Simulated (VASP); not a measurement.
# AlGa3P4 (Amm2) in VASP: a series of runs, part 2 of 2

VASP 6.6.1. The steps go on from the part before.

### Step 4. Single point, r2SCAN (volume changed by +6%)

Input file POSCAR:

```
AlGa3P4
1.0
    3.9380517537      0.0000000000      0.0000000000
    0.0000000000      3.9359774876      5.5620861668
    0.0000000000     -3.9359774876      5.5620861668
Al Ga P
1 3 4
Direct
    0.0000000000      0.0002908353      0.0002908353
    0.5000000000      0.0001822130      0.4998444587
    0.5000000000      0.4998444587      0.0001822130
    0.0000000000      0.4998093644      0.4998093644
    0.5000000000      0.1249603748      0.1249603748
    0.0000000000      0.1248942269      0.6250830407
    0.0000000000      0.6250830407      0.1248942269
    0.5000000000      0.6249354864      0.6249354864
```

Input file INCAR.step1:

```
PREC = Accurate ; ENCUT = 520
ISMEAR = 0 ; SIGMA = 0.01
LREAL = False ; LASPH = True
NELM = 100 ; NBANDS = 41
GGA = PE ; ALGO = Normal
EDIFF = 1E-4 ; LWAVE = True
LCHARG = False
```

Input file INCAR.step2:

```
PREC = Accurate ; ENCUT = 520
EDIFF = 1E-6 ; ISMEAR = 0
SIGMA = 0.01 ; LREAL = False
LASPH = True ; NELM = 100
ALGO = Normal ; ISIF = 2
LWAVE = False ; LCHARG = False
METAGGA = R2SCAN ; LMIXTAU = True
NBANDS = 41 ; ISTART = 1
```

Input file KPOINTS:

```
regular mesh
0
Gamma
  6 4 4
```

Potentials or basis: VASP PAW PBE potentials, release 64 (Al, Ga_d, P).

The run is started by

```bash
$ cat potpaw_PBE.64/Al/POTCAR potpaw_PBE.64/Ga_d/POTCAR potpaw_PBE.64/P/POTCAR > POTCAR
$ cp INCAR.step1 INCAR
$ mpirun -np 1 vasp_std > vasp.out
$ cp INCAR.step2 INCAR
$ mpirun -np 1 vasp_std > vasp.out
```

OUTCAR:

```text
PREC = Accurate
   ENCUT = 520
   EDIFF = 1E-6
   ISMEAR = 0
   LREAL = False
   LASPH = True
   NELM = 100
   ISIF = 2
   METAGGA = R2SCAN
   ISTART = 1

 ion  position               nearest neighbor table
   1  0.000  0.000  0.000-   5 2.41   5 2.41   7 2.41   6 2.41
   2  0.500  0.000  0.500-   5 2.41   6 2.41   6 2.41   8 2.41
   3  0.500  0.500  0.000-   5 2.41   7 2.41   7 2.41   8 2.41
   4  0.000  0.500  0.500-   6 2.41   7 2.41   8 2.41   8 2.41
   5  0.500  0.125  0.125-   1 2.41   1 2.41   3 2.41   2 2.41
   6  0.000  0.125  0.625-   4 2.41   2 2.41   2 2.41   1 2.41
   7  0.000  0.625  0.125-   4 2.41   3 2.41   3 2.41   1 2.41
   8  0.500  0.625  0.625-   2 2.41   3 2.41   4 2.41   4 2.41

  LATTYP: Found a base centered orthorhombic cell.
 ALAT       =     7.8719549752
 B/A-ratio  =     1.4131397307
 C/A-ratio  =     0.5002635008

  Lattice vectors:

 A1 = (   0.0000000000,   3.9359774876,  -5.5620861668)
 A2 = (   0.0000000000,   3.9359774876,   5.5620861668)
 A3 = (   3.9380517537,   0.0000000000,   0.0000000000)

[... 183 lines left out ...]
  free energy    TOTEN  =       -81.42523108 eV

  energy without entropy =      -81.42523108  energy(sigma->0) =      -81.42523108

 E-fermi :   3.8967     XC(G=0): -10.0352

 val. band max:        3.8537749353   @ k =   0.0000   0.0000   0.0000
 cond. band min:       5.7039798202   @ k =   0.5000   0.5000   0.5000
 fundamental gap:      1.8502048849
 Fermi energy:         3.8966930187

 k-point     1 :       0.0000    0.0000    0.0000
  band No.  band energies     occupation
      1     -11.0347      2.00000
      2     -10.9943      2.00000
      3     -10.9875      2.00000
      4     -10.9388      2.00000
      5     -10.9352      2.00000
      6     -10.9329      2.00000
[... 1045 lines left out ...]
     40      10.6679      0.00000
     41      10.7588      0.00000

 [... further k-points ...]
[... 5 lines left out ...]
  --------------------------------------------------------------------------------------
  -------------------------------------------------------------------------------------
  Total       -5.0073885     -5.0243609     -4.9909115      0.0000000      0.0000000      0.0000000
  in kB      -46.5286164    -46.6863236    -46.3755125      0.0000000      0.0000000      0.0000000
  external PRESSURE =     -46.5301508 kB  Pullay stress =       0.0000000 kB

 VOLUME and BASIS-vectors are now :
 -----------------------------------------------------------------------------
  energy-cutoff  :      520.00
  volume of cell :      172.43
      direct lattice vectors                 reciprocal lattice vectors
     3.938051754  0.000000000  0.000000000     0.253932671  0.000000000  0.000000000
     0.000000000  3.935977488  5.562086167     0.000000000  0.127033247  0.089894328
     0.000000000 -3.935977488  5.562086167     0.000000000 -0.127033247  0.089894328

 POSITION                                       TOTAL-FORCE (eV/Angst)
 -----------------------------------------------------------------------------------
      0.00000      0.00000      0.00324         0.000000      0.000000     -0.001845
      1.96903     -1.96666      2.78119         0.000000      0.004293      0.001362
      1.96903      1.96666      2.78119         0.000000     -0.004293      0.001362
      0.00000      0.00000      5.55997         0.000000      0.000000      0.000436
      1.96903      0.00000      1.39008         0.000000      0.000000     -0.047497
      0.00000     -1.96873      4.17144         0.000000     -0.031074      0.023830
      0.00000      1.96873      4.17144         0.000000      0.031074      0.023830
      1.96903      0.00000      6.95189         0.000000      0.000000     -0.001479
 -----------------------------------------------------------------------------------
    total drift:                                0.000000      0.000000      0.004840

  FREE ENERGIE OF THE ION-ELECTRON SYSTEM (eV)
  ---------------------------------------------------
  free  energy   TOTEN  =       -81.4252310795 eV

  energy  without entropy=      -81.4252310795  energy(sigma->0) =      -81.42523108
```

Run time: 6.2 min. Hardware: 1 thread of Intel Xeon 6975P-C (Granite Rapids), shared host; peak memory 0.41 GiB.

Results:

* Free energy: -81.4252 eV
* Pressure: -4.7 GPa
* Largest force: 0.047 eV/Å
* Band gap on the k mesh: 1.85 eV, indirect (least direct gap 1.89 eV)

Forces on the atoms (eV/Å):
```
Al   0.000  0.000 -0.002
Ga   0.000  0.004  0.001
Ga   0.000 -0.004  0.001
Ga   0.000  0.000  0.000
P    0.000  0.000 -0.047
P    0.000 -0.031  0.024
P    0.000  0.031  0.024
P    0.000  0.000 -0.001
```

Caveat: the PAW data sets were made with another functional, which shifts forces and pressure a little.

### Step 5. Summary

```tsv
cell	gap on the mesh (eV)	pressure (GPa)	largest force (eV/Å)
a = 3.862, b = 6.683, c = 6.683 Å, angles 70.6, 90.0, 90.0°, 8 atoms	1.88	-0.1	0.03
a = 3.901, b = 6.749, c = 6.749 Å, angles 70.6, 90.0, 90.0°, 8 atoms	1.89	-2.6	0.04
a = 3.938, b = 6.814, c = 6.814 Å, angles 70.6, 90.0, 90.0°, 8 atoms	1.85	-4.7	0.05
```

Alike in all rows: task single point; level r2SCAN; potentials or basis VASP PAW PBE potentials, release 64 (Al, Ga_d, P); no spin polarisation; k mesh 6 × 4 × 4; cutoff (eV) 520; smearing gaussian 0.01 eV.

Caveats: the PAW data sets were made with another functional, which shifts forces and pressure a little.

Absolute energies hang on the potentials; compare differences alone.
